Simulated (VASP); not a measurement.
# BPd4 (P6/mmm) in VASP: a series of runs

BPd4 is run at these levels: PBE; tasks: single point, relaxation of cell and atoms.

All numbers are computed with VASP 6.6.1; they aren't measurements. Logs are shortened: lines on timing, memory, paths and dates and some standing lists are left out, and cuts for length are marked.

### Step 1. The cell of the first run

The structure is hexagonal, space group P6/mmm (No. 191). The conventional cell has a = 5.016 Å, b = 5.016 Å, c = 3.402 Å, α = 90.00°, β = 90.00°, γ = 120.00°. Within 2.3 Å of B (site symmetry 6/mmm) lie 2 Pd at 1.70 Å. Pd (site symmetry 6/mmm) has 2 B at 1.70 Å within 2.3 Å. Pd (site symmetry mmm) has 2 B at 2.51 Å and 10 Pd at 2.51 to 3.40 Å within 3.5 Å.

The cell was generated, and may not be a known phase.

### Step 2. Single point, PBE

File INCAR:

```
PREC     = Accurate       # precision mode
ENCUT    = 520            # plane-wave cutoff, eV
EDIFF    = 1E-7           # SCF threshold, eV
ISMEAR   = 0              # smearing method
SIGMA    = 0.1            # smearing width, eV
LREAL    = F              # projectors in reciprocal space
LASPH    = T              # aspherical terms in the spheres
NELM     = 60             # most SCF steps
ALGO     = Fast           # electronic algorithm
ISIF     = 2              # what is computed and relaxed
LWAVE    = F              # write WAVECAR
LCHARG   = T              # write CHGCAR
GGA      = PE             # functional
LELF     = T              # ELF
LVHAR    = T            
NBANDS   = 30             # bands
```

File KPOINTS:

```
regular mesh
0
Gamma
  6 6 6
```

File POSCAR:

```
BPd4
1.0
    5.0162442200      0.0000000000      0.0000000000
   -2.5081221100      4.3441949300      0.0000000000
    0.0000000000      0.0000000000      3.4023315300
B Pd
1 4
Direct
    0.0000000000      0.0000000000      0.0000000000
    0.0000000000      0.0000000000      0.5000000000
    0.5000000000      0.0000000000      0.0000000000
    0.0000000000      0.5000000000      0.0000000000
    0.5000000000      0.5000000000      0.0000000000
```

Potentials or basis: VASP PAW PBE potentials, release 64 (B, Pd).

Started as:

```console
> cat potpaw_PBE.64/B/POTCAR potpaw_PBE.64/Pd/POTCAR > POTCAR
> mpirun -np 1 vasp_std > vasp.out
```

OUTCAR:

```text
PREC = Accurate
   ENCUT = 520
   EDIFF = 1E-7
   ISMEAR = 0
   LREAL = F
   LASPH = T
   NELM = 60
   ISIF = 2
   GGA = PE

 ion  position               nearest neighbor table
   1  0.000  0.000  0.000-   2 1.70   2 1.70   3 2.51   3 2.51   4 2.51   4 2.51   5 2.51   5 2.51

   2  0.000  0.000  0.500-   1 1.70   1 1.70   3 3.03   3 3.03   3 3.03   3 3.03   4 3.03   5 3.03
                             4 3.03   4 3.03   4 3.03   5 3.03   5 3.03   5 3.03
   3  0.500  0.000  0.000-   1 2.51   1 2.51   5 2.51   5 2.51   4 2.51   4 2.51   2 3.03   2 3.03
                             2 3.03   2 3.03
   4  0.000  0.500  0.000-   5 2.51   5 2.51   1 2.51   1 2.51   3 2.51   3 2.51   2 3.03   2 3.03
                             2 3.03   2 3.03
   5  0.500  0.500  0.000-   4 2.51   4 2.51   1 2.51   3 2.51   3 2.51   1 2.51   2 3.03   2 3.03
                             2 3.03   2 3.03

  LATTYP: Found a hexagonal cell.
 ALAT       =     5.0162442200
 C/A-ratio  =     0.6782627362

  Lattice vectors:

 A1 = (   5.0162442200,   0.0000000000,   0.0000000000)
 A2 = (  -2.5081221100,   4.3441949300,   0.0000000000)
 A3 = (   0.0000000000,   0.0000000000,   3.4023315300)

Analysis of symmetry for initial positions (statically):
=====================================================================
 Subroutine PRICEL returns:
 Original cell was already a primitive cell.

 Routine SETGRP: Setting up the symmetry group for a
 hexagonal supercell.

 Subroutine GETGRP returns: Found 24 space group operations
 (whereof 24 operations were pure point group operations)
 out of a pool of 24 trial point group operations.

The static configuration has the point symmetry D_6h.

Analysis of symmetry for dynamics (positions and initial velocities):
=====================================================================
 Subroutine PRICEL returns:
 Original cell was already a primitive cell.

 Routine SETGRP: Setting up the symmetry group for a
 hexagonal supercell.

 Subroutine GETGRP returns: Found 24 space group operations
 (whereof 24 operations were pure point group operations)
 out of a pool of 24 trial point group operations.

The dynamic configuration has the point symmetry D_6h.

 Subroutine INISYM returns: Found 24 space group operations
 (whereof 24 operations are pure point group operations),
 and found     1 'primitive' translations

----------------------------------------------------------------------------------------

                                     Primitive cell

  volume of cell :      74.1421

  direct lattice vectors                    reciprocal lattice vectors
     5.016244220  0.000000000  0.000000000     0.199352335  0.115096124  0.000000000
    -2.508122110  4.344194930  0.000000000     0.000000000  0.230192249  0.000000000
     0.000000000  0.000000000  3.402331530     0.000000000  0.000000000  0.293916096

  length of vectors
     5.016244220  5.016244223  3.402331530     0.230192249  0.230192249  0.293916096

  position of ions in fractional coordinates (direct lattice)
     0.000000000  0.000000000  0.000000000
     0.000000000  0.000000000  0.500000000
     0.500000000  0.000000000  0.000000000
     0.000000000  0.500000000  0.000000000
     0.500000000  0.500000000  0.000000000

  ion indices of the primitive-cell ions
   primitive index   ion index
                 1           1
                 2           2
                 3           3
                 4           4
                 5           5

----------------------------------------------------------------------------------------

 KPOINTS: regular mesh

Automatic generation of k-mesh.
 Grid dimensions read from file:
 generate k-points for:    6    6    6

 Generating k-lattice:

  Cartesian coordinates                     Fractional coordinates (reciprocal lattice)
     0.033225389  0.019182687  0.000000000     0.166666667 -0.000000000  0.000000000
     0.000000000  0.038365375  0.000000000     0.000000000  0.166666667  0.000000000
     0.000000000  0.000000000  0.048986016     0.000000000  0.000000000  0.166666667

  Length of vectors
     0.038365375  0.038365375  0.048986016

  Shift w.r.t. Gamma in fractional coordinates (k-lattice)
     0.000000000  0.000000000  0.000000000

 Subroutine IBZKPT returns following result:
 ===========================================

 Found     28 irreducible k-points:

 Following reciprocal coordinates:
            Coordinates               Weight
  0.000000  0.000000  0.000000      1.000000
  0.166667  0.000000  0.000000      6.000000
  0.333333  0.000000  0.000000      6.000000
  0.500000  0.000000  0.000000      3.000000
  0.166667  0.166667  0.000000      6.000000
  0.333333  0.166667  0.000000     12.000000
[... 16 lines left out ...]
  0.166667  0.000000  0.500000      6.000000
  0.333333  0.000000  0.500000      6.000000
 [... further k-points ...]
   k-points           NKPTS =     28   k-points in BZ     NKDIM =     28   number of bands    NBANDS=     30
   number of dos      NEDOS =    301   number of ions     NIONS =      5
   total plane-waves  NPLWV =  44800
   dimension x,y,z NGX =    40 NGY =   40 NGZ =   28
   dimension x,y,z NGXF=    80 NGYF=   80 NGZF=   56
   ions per type =               1   4
   NGX,Y,Z   is equivalent  to a cutoff of  13.26, 13.26, 13.68 a.u.
   NGXF,Y,Z  is equivalent  to a cutoff of  26.51, 26.51, 27.36 a.u.
 SYSTEM =  unknown system
   PREC   = accura    normal or accurate (medium, high low for compatibility)
   ISTART =      0    job   : 0-new  1-cont  2-samecut
   ICHARG =      2    charge: 1-file 2-atom 10-const
   ISPIN  =      1    spin polarized calculation?
   LNONCOLLINEAR =      F non collinear calculations
   LSORBIT =      F    spin-orbit coupling
   LASPH  =      T    aspherical Exc in radial PAW
   ENCUT  =  520.0 eV  38.22 Ry    6.18 a.u.   9.33  9.33  6.33*2*pi/ulx,y,z
   NELM   =     60;   NELMIN=  2; NELMDL= -5     # of ELM steps
   EDIFF  = 0.1E-06   stopping-criterion for ELM
   LREAL  =      F    real-space projection
   EDIFFG = 0.1E-05   stopping-criterion for IOM
   NSW    =      0    number of steps for IOM
   IBRION =     -1    ionic relax: 0-MD 1-quasi-New 2-CG
   NFREE  =      0    steps in history (QN), initial steepest desc. (CG)
   ISIF   =      2    stress and relaxation
   ISYM   =      2    0-nonsym 1-usesym 2-fastsym
   POTIM  = 0.5000    time-step for ionic-motion
   TEBEG  =    0.0;   TEEND  =   0.0 temperature during run
   PSTRESS=    0.0 pullay stress
   NELECT =      43.0000    total number of electrons
   NUPDOWN=      -1.0000    fix difference up-down
   EMIN   =  10.00;   EMAX   =-10.00  energy-range for DOS
   EFERMI =   0.00;   METHOD = LEGACY
   ISMEAR =     0;   SIGMA  =   0.10  broadening in eV -4-tet -1-fermi 0-gaus
   EFERMI_NEDOS =   21; number of points for ismear=-14 and -15
   IALGO  =     68    algorithm
   IMIX   =      4    mixing-type and parameters
     AMIX     =   0.40;   BMIX     =  1.00
     AMIX_MAG =   1.60;   BMIX_MAG =  1.00
  volume/ion in A,a.u.               =      14.83       100.07
  Fermi-wavevector in a.u.,A,eV,Ry     =   1.365241  2.579932 25.359682  1.863884
  Thomas-Fermi vector in A             =   2.491487
   LORBIT       =      0    0 simple, 1 ext, 2 COOP (PROOUT), +10 PAW based schemes
   GGA     = PE    functional components
   LHFCALC =     F    Hartree Fock is set to
   AEXX    =    0.0000 exact exchange contribution
   IVDW    =     0    specifies the selected vdW correction
   LEPSILON=     F    determine dielectric tensor
   LRPA    =     F    only Hartree local field effects (RPA)
 non-spin polarized calculation
 RMM-DIIS sequential band-by-band and
 Gauss-broadening in eV      SIGMA  =   0.10
  energy-cutoff  :      520.00
  volume of cell :       74.14
 maximum number of plane-waves:      2017
 NGX is ok and might be reduce to    40

 number of electron      42.9999993 magnetization

 Free energy of the ion-electron system (eV)
  ---------------------------------------------------
  ext. energy  EPLUGINS =         0.00000000
  ---------------------------------------------------
  free energy    TOTEN  =       -23.24163331 eV

  energy without entropy =      -23.21833964  energy(sigma->0) =      -23.22998648

 E-fermi :   8.0127     XC(G=0): -12.1542

 val. band max:        7.9907666836   @ k =   0.3333   0.1667   0.3333
 cond. band min:       8.0350424233   @ k =   0.1667   0.0000   0.1667
 fundamental gap:      0.0442757397
 Fermi energy:         8.0126661370

 k-point     1 :       0.0000    0.0000    0.0000
  band No.  band energies     occupation
      1      -2.8397      2.00000
      2       1.9259      2.00000
      3       2.8654      2.00000
      4       3.0489      2.00000
      5       3.0489      2.00000
      6       3.2328      2.00000
[... 22 lines left out ...]
     29      16.3597      0.00000
     30      16.3597      0.00000

 k-point     2 :       0.1667    0.0000    0.0000
  band No.  band energies     occupation
      1      -2.7339      2.00000
      2       2.1465      2.00000
      3       2.9246      2.00000
      4       3.0845      2.00000
      5       3.1953      2.00000
      6       3.2865      2.00000
[... 22 lines left out ...]
     29      17.0885      0.00000
     30      17.6914      0.00000

 k-point     3 :       0.3333    0.0000    0.0000
  band No.  band energies     occupation
      1      -2.5002      2.00000
      2       2.4005      2.00000
      3       3.1233      2.00000
      4       3.3278      2.00000
      5       3.4014      2.00000
      6       3.5531      2.00000
[... 22 lines left out ...]
     29      18.2248      0.00000
     30      18.5199      0.00000

 k-point     4 :       0.5000    0.0000    0.0000
  band No.  band energies     occupation
      1      -2.3691      2.00000
      2       2.2861      2.00000
      3       3.4230      2.00000
      4       3.4631      2.00000
      5       3.6109      2.00000
      6       3.7652      2.00000
[... 22 lines left out ...]
     29      19.1214      0.00000
     30      19.2276      0.00000

 k-point     5 :       0.1667    0.1667    0.0000
  band No.  band energies     occupation
      1      -2.5624      2.00000
      2       2.4591      2.00000
      3       3.0510      2.00000
      4       3.1147      2.00000
      5       3.3866      2.00000
      6       3.4606      2.00000
[... 22 lines left out ...]
     29      18.2163      0.00000
     30      18.3001      0.00000
[... 526 lines left out ...]
     29      15.7307      0.00000
     30      18.4298      0.00000

 k-point    22 :       0.0000    0.0000    0.5000
  band No.  band energies     occupation
      1      -0.0444      2.00000
      2       0.0914      2.00000
      3       1.5650      2.00000
      4       1.5650      2.00000
      5       2.3217      2.00000
      6       3.4553      2.00000
[... 22 lines left out ...]
     29      15.7584      0.00000
     30      16.7219      0.00000

 k-point    23 :       0.1667    0.0000    0.5000
  band No.  band energies     occupation
      1      -0.0524      2.00000
      2       0.1921      2.00000
      3       1.4348      2.00000
      4       1.4769      2.00000
      5       2.5623      2.00000
      6       3.6108      2.00000
[... 22 lines left out ...]
     29      14.9146      0.00000
     30      18.0411      0.00000

 k-point    24 :       0.3333    0.0000    0.5000
  band No.  band energies     occupation
      1      -0.0685      2.00000
      2       0.4127      2.00000
      3       1.2253      2.00000
      4       1.3209      2.00000
      5       3.1108      2.00000
      6       3.7012      2.00000
[... 22 lines left out ...]
     29      15.0000      0.00000
     30      18.8872      0.00000

 [... further k-points ...]

------------------------ aborting loop because EDIFF is reached ----------------------------------------

  FORCE on cell =-STRESS in cart. coord.  units (eV):
  Direction    XX          YY          ZZ          XY          YZ          ZX
  --------------------------------------------------------------------------------------
  -------------------------------------------------------------------------------------
  Total        4.1956161      4.1956161     26.3614595      0.0000000      0.0000000      0.0000000
  in kB       90.6654281     90.6654283    569.6596092      0.0000000      0.0000000      0.0000000
  external PRESSURE =     250.3301552 kB  Pullay stress =       0.0000000 kB

 VOLUME and BASIS-vectors are now :
 -----------------------------------------------------------------------------
  energy-cutoff  :      520.00
  volume of cell :       74.14
      direct lattice vectors                 reciprocal lattice vectors
     5.016244220  0.000000000  0.000000000     0.199352335  0.115096124  0.000000000
    -2.508122110  4.344194930  0.000000000     0.000000000  0.230192249  0.000000000
     0.000000000  0.000000000  3.402331530     0.000000000  0.000000000  0.293916096

 POSITION                                       TOTAL-FORCE (eV/Angst)
 -----------------------------------------------------------------------------------
      0.00000      0.00000      0.00000        -0.000000      0.000000      0.000000
      0.00000      0.00000      1.70117        -0.000000      0.000000      0.000000
      2.50812      0.00000      0.00000        -0.000000      0.000000      0.000000
     -1.25406      2.17210      0.00000        -0.000000      0.000000      0.000000
      1.25406      2.17210      0.00000         0.000000      0.000000      0.000000
 -----------------------------------------------------------------------------------
    total drift:                               -0.000000      0.000000     -0.000000

  FREE ENERGIE OF THE ION-ELECTRON SYSTEM (eV)
  ---------------------------------------------------
  free  energy   TOTEN  =       -23.2416333095 eV

  energy  without entropy=      -23.2183396437  energy(sigma->0) =      -23.22998648
```

It took 1.8 min on 1 thread of Intel Xeon Platinum 8375C at 2.90GHz (Ice Lake), shared host; peak memory 0.22 GiB.

Results:

```yaml
Free_energy: -23.2416 eV
Pressure: 25.0 GPa
Band_gap_on_the_k_mesh: zero (an odd number of electrons rules out a gap without spin polarisation)
```

Stress tensor (GPa, compression positive):
```
 9.07  0.00  0.00
 0.00  9.07  0.00
 0.00  0.00 56.97
```

Caveat: the stress differs along the axes, from 9 to 57 GPa.

### Step 3. Single point, PBE

This run uses another cell than the first one, of 17.30 Å³/atom.

File INCAR:

```
SYSTEM = BPd4
PREC = Accurate
ENCUT = 520
EDIFF = 1E-6
ISMEAR = 0
SIGMA = 0.1
LREAL = .False.
LASPH = .True.
NELM = 60
ALGO = Normal
ISIF = 2
LWAVE = .False.
LCHARG = .False.
GGA = PE
NBANDS = 30
```

File KPOINTS:

```
Automatic mesh
0
Gamma
  6 6 6
  0 0 0
```

POSCAR: that of step 2 with these lines changed.

```diff
@@ -2,5 +2,5 @@
 1.0
-    5.0162442200      0.0000000000      0.0000000000
-   -2.5081221100      4.3441949300      0.0000000000
-    0.0000000000      0.0000000000      3.4023315300
+    5.0353723724      0.0000000000      0.0000000000
+   -2.5176861862      4.3607603920      0.0000000000
+    0.0000000000      0.0000000000      3.9398311231
 B Pd
```

Potentials or basis: VASP PAW PBE potentials, release 64 (B, Pd).

Started as:

```console
> cat potpaw_PBE.64/B/POTCAR potpaw_PBE.64/Pd/POTCAR > POTCAR
> mpirun -np 1 vasp_std > vasp.out
```

It took 82 s on 1 thread of Intel Xeon Platinum 8375C at 2.90GHz (Ice Lake), shared host; peak memory 0.23 GiB.

The run converged. Its results:

| Quantity | Value |
| --- | --- |
| Free energy | -24.9826 eV |
| Pressure | -0.1 GPa |
| Band gap on the k mesh | zero (an odd number of electrons rules out a gap without spin polarisation) |

Stress tensor (GPa, compression positive):
```
-0.37  0.00  0.00
 0.00 -0.37  0.00
 0.00  0.00  0.33
```

Levels at points of the mesh, in eV from the Fermi level:
| k point | band 17 | band 18 | band 19 | band 20 | band 21 | band 22 | band 23 | band 24 | band 25 | band 26 |
| --- | --- | --- | --- | --- | --- | --- | --- | --- | --- | --- |
| (0.00, 0.00, 0.00) | -1.13 | -0.61 | -0.21 | -0.21 | -0.10 | -0.10 | 0.23 | 1.24 | 3.31 | 4.17 |
| (0.50, 0.00, 0.00) | -1.61 | -1.44 | -1.23 | -1.05 | -0.91 | -0.24 | 1.65 | 2.02 | 2.23 | 6.15 |
| (0.00, 0.00, 0.50) | -0.67 | -0.28 | -0.28 | -0.20 | -0.20 | 1.24 | 2.25 | 2.25 | 3.16 | 4.60 |
| (0.50, 0.00, 0.50) | -0.99 | -0.85 | -0.84 | -0.23 | -0.04 | 0.80 | 1.27 | 1.81 | 2.35 | 3.64 |

(Part 1 of 2 ends here.)

The gap in the log of VASP goes by the Fermi energy; the results here count the filled bands.